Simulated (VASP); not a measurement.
# TbSi2Ag2 (P1) in VASP: single point with PBE

Aim: the single point of TbSi2Ag2 with PBE.

Everything below comes from runs of VASP 6.6.1. Logs are shortened: lines on timing, memory, paths and dates and some standing lists are left out, and cuts for length are marked.

## Step 1: The cell of the first run

The typed cell holds 5 atoms: a = 4.078 Å, b = 4.080 Å, c = 5.838 Å, α = 71.97°, β = 70.50°, γ = 90.88°.

## Step 2: Single point, PBE, collinear spin, ferromagnetic start

Contents of POSCAR:

```
TbSi2Ag2
1.0
   -0.0316440000      4.0780260000      0.0233450000
    4.0790960000     -0.0316440000      0.0784240000
    1.9219200000      1.9928860000     -5.1394510000
Tb Si Ag
1 2 2
Direct
    0.0070060000      0.9988420000      0.9811220000
    0.3793170000      0.4093760000      0.2063710000
    0.7591930000      0.2532480000      0.5041650000
    0.5762340000      0.6037870000      0.8105670000
    0.2285580000      0.7617570000      0.4801230000
```

Contents of INCAR.step1:

```
SYSTEM = TbSi2Ag2
ALGO = Normal ; EDIFF = 1E-6
ENCUT = 520 ; GGA = PE
ISIF = 2 ; ISMEAR = -1
ISPIN = 2 ; ISYM = 0
LASPH = .TRUE. ; LCHARG = .TRUE.
LMAXMIX = 6 ; LREAL = .FALSE.
LWAVE = .FALSE. ; MAGMOM = 6 0 0 0 0
NBANDS = 36 ; NELM = 150
PREC = Accurate ; SIGMA = 0.1
```

Contents of KPOINTS.step1:

```
Automatic mesh
0
Gamma
  5 5 4
  0 0.5 0
```

Contents of INCAR.step2:

```
SYSTEM = TbSi2Ag2
ALGO = Normal ; EDIFF = 1E-6
ENCUT = 520 ; GGA = PE
ICHARG = 11 ; ISIF = 2
ISMEAR = -5 ; ISPIN = 2
ISYM = 0 ; LASPH = .TRUE.
LCHARG = .FALSE. ; LMAXMIX = 6
LORBIT = 11 ; LREAL = .FALSE.
LWAVE = .FALSE. ; MAGMOM = 6 0 0 0 0
NBANDS = 36 ; NEDOS = 1001
NELM = 150 ; PREC = Accurate
SIGMA = 0.1
```

Contents of KPOINTS.step2:

```
k-points
0
G
  8 8 6
  0 0 0
```

Potentials or basis: VASP PAW PBE potentials, release 64 (Tb, Si, Ag).

The run is started by

```bash
cat potpaw_PBE.64/Tb/POTCAR potpaw_PBE.64/Si/POTCAR potpaw_PBE.64/Ag/POTCAR > POTCAR
cp INCAR.step1 INCAR
cp KPOINTS.step1 KPOINTS
mpirun -np 1 vasp_std > vasp.out
cp INCAR.step2 INCAR
cp KPOINTS.step2 KPOINTS
mpirun -np 1 vasp_std > vasp.out
```

OUTCAR:

```text
SYSTEM = TbSi2Ag2
   EDIFF = 1E-6
   ENCUT = 520
   GGA = PE
   ICHARG = 11
   ISIF = 2
   ISMEAR = -5
   ISPIN = 2
   ISYM = 0
   LASPH = .TRUE.
   LORBIT = 11
   LREAL = .FALSE.
   NELM = 150
   PREC = Accurate

 ion  position               nearest neighbor table
   1  0.007  0.999  0.981-   4 2.92   4 2.96   4 3.04   2 3.05   2 3.08   2 3.11   4 3.15   3 3.16
                             5 3.21   5 3.21   2 3.22   3 3.26   5 3.39   5 3.40
   2  0.379  0.409  0.206-   4 2.05   5 2.41   3 2.48   5 2.57   3 2.64   1 3.05   1 3.08   1 3.11
                             1 3.22
   3  0.759  0.253  0.504-   2 2.48   4 2.55   4 2.63   2 2.64   5 2.74   5 2.80   5 2.99   5 3.03
                             1 3.16   1 3.26
   4  0.576  0.604  0.811-   2 2.05   3 2.55   3 2.63   5 2.64   5 2.69   1 2.92   1 2.96   1 3.04
                             1 3.15
   5  0.229  0.762  0.480-   2 2.41   2 2.57   4 2.64   4 2.69   3 2.74   3 2.80   3 2.99   3 3.03
                             1 3.21   1 3.21   1 3.39   1 3.40

IMPORTANT INFORMATION: All symmetrisations will be switched off!
NOSYMM: (Re-)initialisation of all symmetry stuff for point group C_1.

----------------------------------------------------------------------------------------

                                     Primitive cell

  volume of cell :      86.2987

  direct lattice vectors                    reciprocal lattice vectors
    -0.031644000  4.078026000  0.023345000     0.000073497  0.244673972  0.094902858
     4.079096000 -0.031644000  0.078424000     0.243402806  0.001364628  0.091550687
     1.921920000  1.992886000 -5.139451000     0.003714470  0.001132209 -0.192745241

  length of vectors
     4.078215589  4.079972530  5.837750224     0.262434583  0.260054449  0.192784354

  position of ions in fractional coordinates (direct lattice)
     0.007006000  0.998842000  0.981122000
     0.379317000  0.409376000  0.206371000
     0.759193000  0.253248000  0.504165000
     0.576234000  0.603787000  0.810567000
     0.228558000  0.761757000  0.480123000

  ion indices of the primitive-cell ions
   primitive index   ion index
                 1           1
                 2           2
                 3           3
                 4           4
                 5           5

----------------------------------------------------------------------------------------

 KPOINTS: k-points

Automatic generation of k-mesh.
 Grid dimensions read from file:
 generate k-points for:    8    8    6

 Generating k-lattice:

  Cartesian coordinates                     Fractional coordinates (reciprocal lattice)
     0.000009187  0.030584246  0.011862857     0.125000000  0.000000000 -0.000000000
     0.030425351  0.000170578  0.011443836     0.000000000  0.125000000  0.000000000
     0.000619078  0.000188702 -0.032124207     0.000000000  0.000000000  0.166666667

  Length of vectors
     0.032804323  0.032506806  0.032130726

  Shift w.r.t. Gamma in fractional coordinates (k-lattice)
     0.000000000  0.000000000  0.000000000

 TETIRR: Found   1152 inequivalent tetrahedra from     2304

 Subroutine IBZKPT returns following result:
 ===========================================

 Found    196 irreducible k-points:

 Following reciprocal coordinates:
            Coordinates               Weight
  0.000000  0.000000  0.000000      1.000000
  0.125000 -0.000000  0.000000      2.000000
  0.250000 -0.000000  0.000000      2.000000
  0.375000  0.000000 -0.000000      2.000000
  0.500000 -0.000000  0.000000      1.000000
 -0.000000  0.125000  0.000000      2.000000
[... 16 lines left out ...]
  0.125000  0.375000  0.000000      2.000000
  0.250000  0.375000  0.000000      2.000000
 [... further k-points ...]
   k-points           NKPTS =    196   k-points in BZ     NKDIM =    196   number of bands    NBANDS=     36
   number of dos      NEDOS =   1001   number of ions     NIONS =      5
   total plane-waves  NPLWV =  43200
   dimension x,y,z NGX =    30 NGY =   30 NGZ =   48
   dimension x,y,z NGXF=    60 NGYF=   60 NGZF=   96
   ions per type =               1   2   2
   NGX,Y,Z   is equivalent  to a cutoff of  12.23, 12.22, 13.67 a.u.
   NGXF,Y,Z  is equivalent  to a cutoff of  24.46, 24.45, 27.34 a.u.
 SYSTEM =  TbSi2Ag2
   PREC   = accura    normal or accurate (medium, high low for compatibility)
   ISTART =      0    job   : 0-new  1-cont  2-samecut
   ICHARG =     11    charge: 1-file 2-atom 10-const
   ISPIN  =      2    spin polarized calculation?
   LNONCOLLINEAR =      F non collinear calculations
   LSORBIT =      F    spin-orbit coupling
   LASPH  =      T    aspherical Exc in radial PAW
   ENCUT  =  520.0 eV  38.22 Ry    6.18 a.u.   7.58  7.59 10.85*2*pi/ulx,y,z
   NELM   =    150;   NELMIN=  2; NELMDL=  0     # of ELM steps
   EDIFF  = 0.1E-05   stopping-criterion for ELM
   LREAL  =      F    real-space projection
   EDIFFG = 0.1E-04   stopping-criterion for IOM
   NSW    =      0    number of steps for IOM
   IBRION =     -1    ionic relax: 0-MD 1-quasi-New 2-CG
   NFREE  =      0    steps in history (QN), initial steepest desc. (CG)
   ISIF   =      2    stress and relaxation
   ISYM   =      0    0-nonsym 1-usesym 2-fastsym
   POTIM  = 0.5000    time-step for ionic-motion
   TEBEG  =    0.0;   TEEND  =   0.0 temperature during run
   PSTRESS=    0.0 pullay stress
   NELECT =      49.0000    total number of electrons
   NUPDOWN=      -1.0000    fix difference up-down
   EMIN   =  10.00;   EMAX   =-10.00  energy-range for DOS
   EFERMI =   0.00;   METHOD = LEGACY
   ISMEAR =    -5;   SIGMA  =   0.10  broadening in eV -4-tet -1-fermi 0-gaus
   EFERMI_NEDOS =   21; number of points for ismear=-14 and -15
   IALGO  =     38    algorithm
   IMIX   =      4    mixing-type and parameters
     AMIX     =   0.40;   BMIX     =  1.00
     AMIX_MAG =   1.60;   BMIX_MAG =  1.00
  volume/ion in A,a.u.               =      17.26       116.47
  Fermi-wavevector in a.u.,A,eV,Ry     =   1.355623  2.561755 25.003601  1.837713
  Thomas-Fermi vector in A             =   2.482695
   LORBIT       =     11    0 simple, 1 ext, 2 COOP (PROOUT), +10 PAW based schemes
   GGA     = PE    functional components
   LHFCALC =     F    Hartree Fock is set to
   AEXX    =    0.0000 exact exchange contribution
   IVDW    =     0    specifies the selected vdW correction
   LEPSILON=     F    determine dielectric tensor
   LRPA    =     F    only Hartree local field effects (RPA)
 spin polarized calculation
 Fermi weights with tetrahedron method with Bloechl corrections
  energy-cutoff  :      520.00
  volume of cell :       86.30
 maximum number of plane-waves:      2345

 number of electron      49.0000005 magnetization       5.8602171

 Free energy of the ion-electron system (eV)
  ---------------------------------------------------
  ext. energy  EPLUGINS =         0.00000000
  ---------------------------------------------------
  free energy    TOTEN  =       -25.74786488 eV

  energy without entropy =      -25.74786488  energy(sigma->0) =      -25.74786488

 E-fermi :   8.3823     XC(G=0): -11.6613

 val. band max:        8.6600412010   @ k =   0.5000  -0.0000   0.5000
 cond. band min:       8.3656865251   @ k =  -0.0000  -0.3750   0.3333
 fundamental gap:     -0.2943546759
 Fermi energy:         8.3822732540

 spin component 1

 k-point     1 :       0.0000    0.0000    0.0000
  band No.  band energies     occupation
      1     -37.7413      1.00000
      2     -14.4341      1.00000
      3     -14.3729      1.00000
      4     -14.3373      1.00000
      5      -3.2471      1.00000
      6       0.4530      1.00000
[... 28 lines left out ...]
     35      12.8675      0.00000
     36      14.4834      0.00000

 k-point     2 :       0.1250   -0.0000    0.0000
  band No.  band energies     occupation
      1     -37.7407      1.00000
      2     -14.4321      1.00000
      3     -14.3936      1.00000
      4     -14.3364      1.00000
      5      -3.0923      1.00000
      6       0.3715      1.00000
[... 850 lines left out ...]
 k-point    24 :       0.2500    0.3750    0.0000
  band No.  band energies     occupation
      1     -37.7363      1.00000
      2     -14.4430      1.00000
      3     -14.4292      1.00000
      4     -14.4147      1.00000
      5      -1.8976      1.00000
      6      -0.2307      1.00000
[... 28 lines left out ...]
     35      14.0683      0.00000
     36      14.7200      0.00000

 [... further k-points ...]

 spin component 2

 k-point     1 :       0.0000    0.0000    0.0000
  band No.  band energies     occupation
      1     -35.1700      1.00000
      2     -12.6265      1.00000
      3     -12.5415      1.00000
      4     -12.4947      1.00000
      5      -3.2243      1.00000
      6       0.4728      1.00000
[... 28 lines left out ...]
     35      13.4657      0.00000
     36      15.1512      0.00000

 k-point     2 :       0.1250   -0.0000    0.0000
  band No.  band energies     occupation
      1     -35.1693      1.00000
      2     -12.6236      1.00000
      3     -12.5693      1.00000
      4     -12.4937      1.00000
      5      -3.0668      1.00000
      6       0.3881      1.00000
[... 850 lines left out ...]
 k-point    24 :       0.2500    0.3750    0.0000
  band No.  band energies     occupation
      1     -35.1635      1.00000
      2     -12.6335      1.00000
      3     -12.6131      1.00000
      4     -12.6019      1.00000
      5      -1.8762      1.00000
      6      -0.2234      1.00000
[... 28 lines left out ...]
     35      14.5850      0.00000
     36      15.1473      0.00000

 [... further k-points ...]

------------------------ aborting loop because EDIFF is reached ----------------------------------------

  FORCE on cell =-STRESS in cart. coord.  units (eV):
  Direction    XX          YY          ZZ          XY          YZ          ZX
  --------------------------------------------------------------------------------------
  -------------------------------------------------------------------------------------
  Total        4.3739351      2.3124871     13.6441710      0.5465683      0.5177261     -1.8629270
  in kB       81.2042582     42.9324625    253.3107527     10.1473094      9.6118400    -34.5861579
  external PRESSURE =     125.8158244 kB  Pullay stress =       0.0000000 kB

 VOLUME and BASIS-vectors are now :
 -----------------------------------------------------------------------------
  energy-cutoff  :      520.00
  volume of cell :       86.30
      direct lattice vectors                 reciprocal lattice vectors
    -0.031644000  4.078026000  0.023345000     0.000073497  0.244673972  0.094902858
     4.079096000 -0.031644000  0.078424000     0.243402806  0.001364628  0.091550687
     1.921920000  1.992886000 -5.139451000     0.003714470  0.001132209 -0.192745241

 POSITION                                       TOTAL-FORCE (eV/Angst)
 -----------------------------------------------------------------------------------
      5.95979      1.95223     -4.96393         0.763323     -0.350455     -1.102293
      2.05451      1.94518     -1.01967        -0.780679      0.374688     -4.864134
      1.97796      4.09274     -2.55355        -0.261089     -0.390820      0.555190
      4.00252      3.94616     -4.10507        -0.300413     -0.016197      5.030802
      4.02281      1.86479     -2.40249         0.578859      0.382784      0.380436
 -----------------------------------------------------------------------------------
    total drift:                               -0.020146      0.004970      0.011521

  FREE ENERGIE OF THE ION-ELECTRON SYSTEM (eV)
  ---------------------------------------------------
  free  energy   TOTEN  =       -25.7478648811 eV

  energy  without entropy=      -25.7478648811  energy(sigma->0) =      -25.74786488

 total charge

# of ion       s       p       d       f       tot
--------------------------------------------------
    1        2.034   5.647   0.526   8.064  16.270
    2        0.773   0.937   0.000   0.000   1.710
    3        0.764   0.819   0.000   0.000   1.583
    4        0.616   0.672   9.100   0.000  10.388
    5        0.501   0.514   9.090   0.000  10.105
--------------------------------------------------
tot          4.687   8.588  18.716   8.064  40.055

 magnetization (x)

# of ion       s       p       d       f       tot
--------------------------------------------------
    1       -0.003  -0.054   0.077   5.743   5.763
    2       -0.002  -0.007   0.000   0.000  -0.009
    3       -0.002  -0.002   0.000   0.000  -0.004
    4       -0.003   0.003   0.009   0.000   0.008
    5       -0.004   0.002   0.001   0.000  -0.001
--------------------------------------------------
tot         -0.015  -0.058   0.087   5.743   5.757
```

It took 21 min on 1 thread of AMD EPYC 9R45 (Zen 5), shared host; peak memory 0.93 GiB.

Results:

| Quantity | Value |
| --- | --- |
| Net moment | 5.86 μB per cell |
| Site moments | Tb +5.76; Si -0.01, -0.00; Ag +0.01, -0.00 μB |
| Valence electrons inside the program's atomic spheres | Tb 16.27; Si 1.71, 1.58; Ag 10.39, 10.11 |

Levels at points of the mesh, in eV from the Fermi level:
Spin up:
```csv
k point,band 25,band 26,band 27,band 28,band 29,band 30,band 31,band 32
"(0.00, 0.00, 0.00)",-2.40,-1.65,-0.85,0.98,1.21,1.53,2.50,3.14
"(0.50, 0.00, 0.00)",-2.92,-1.21,0.16,0.44,1.45,1.95,2.49,2.73
"(0.00, 0.50, 0.00)",-3.33,-1.36,-0.23,0.02,0.71,1.11,1.66,3.77
"(0.50, 0.50, 0.00)",-3.51,-3.28,-3.09,-1.10,1.87,2.17,2.95,4.25
"(0.00, 0.00, 0.50)",-2.01,-1.01,-0.83,1.20,1.39,1.81,2.42,3.13
"(0.50, 0.00, 0.50)",-2.99,-0.97,0.28,0.75,1.15,1.83,2.50,2.86
"(0.00, 0.50, 0.50)",-3.47,-1.47,-0.27,0.33,1.01,1.44,2.00,3.42
"(0.50, 0.50, 0.50)",-3.50,-3.44,-3.13,-1.12,1.90,2.15,3.05,4.23
```
Spin down:
```tsv
k point	band 19	band 20	band 21	band 22	band 23	band 24	band 25	band 26
(0.00, 0.00, 0.00)	-1.58	-0.90	-0.21	0.11	0.14	0.27	0.35	0.63
(0.50, 0.00, 0.00)	-1.11	-0.25	-0.11	0.06	0.16	0.33	0.58	0.63
(0.00, 0.50, 0.00)	-1.33	-0.43	-0.22	0.06	0.08	0.20	0.33	0.58
(0.50, 0.50, 0.00)	-3.26	-3.01	-0.89	-0.12	0.12	0.17	0.25	0.54
(0.00, 0.00, 0.50)	-0.99	-0.69	-0.15	0.15	0.16	0.24	0.56	0.65
(0.50, 0.00, 0.50)	-0.86	-0.26	-0.01	0.09	0.23	0.41	0.54	0.58
(0.00, 0.50, 0.50)	-1.43	-0.43	-0.15	0.01	0.11	0.30	0.43	0.58
(0.50, 0.50, 0.50)	-3.38	-3.06	-0.91	-0.12	0.10	0.17	0.26	0.57
```

Caveat: the magnetic or orbital state may not be the lowest; spin-orbit coupling is left out, which moves the levels of the heavy elements; semilocal functionals describe open f shells poorly, which spoils levels, moments and volumes. The state reached can hang on the start; a lower one may exist.
